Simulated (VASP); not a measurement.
Here is a VASP 6.6.1 calculation.

INCAR

```
SYSTEM = VN
PREC = Accurate ; ENCUT = 520
EDIFF = 1E-8 ; ISMEAR = -1
SIGMA = 0.05 ; LREAL = .False.
LASPH = .True. ; NELM = 200
ALGO = Normal ; ISIF = 2
LWAVE = .False. ; LCHARG = .False.
ISPIN = 2 ; MAGMOM = 2 0
LORBIT = 11 ; LMAXMIX = 4
LEFG = .True. ; NBANDS = 20
GGA_COMPAT = .False.
```

The input KPOINTS:

```
Automatic mesh
0
Gamma
  19 19 19
  0 0 0
```

The input POSCAR:

```
VN
1.0
    0.0000000000      2.0640000000      2.0640000000
    2.0640000000      0.0000000000      2.0640000000
    2.0640000000      2.0640000000      0.0000000000
V N
1 1
Direct
    0.0000000000      0.0000000000      0.0000000000
    0.5000000000      0.5000000000      0.5000000000
```

Potentials or basis: VASP PAW LDA potentials, release 64 (V_sv, N).

The run is started by

```bash
$ cat potpaw_LDA.64/V_sv/POTCAR potpaw_LDA.64/N/POTCAR > POTCAR
$ mpirun -np 1 vasp_std > vasp.out
```

Predict the pressure.

-19.1 GPa.

Estimate the net moment.

0.00 μB per cell.

Estimate the band gap on the k mesh.

zero (filled and empty bands overlap).

Caveat: the cell stands under tension; the moments typed at the start vanished in this run. With open d or f shells a metallic result of LDA can be an artefact of self-interaction; +U or a hybrid may open a gap.

Run time: the VASP run behind this (2 atoms in its input) needed 4 min on one MPI rank of virtual AMD Turin. The host was shared with other jobs, which can slow a run.
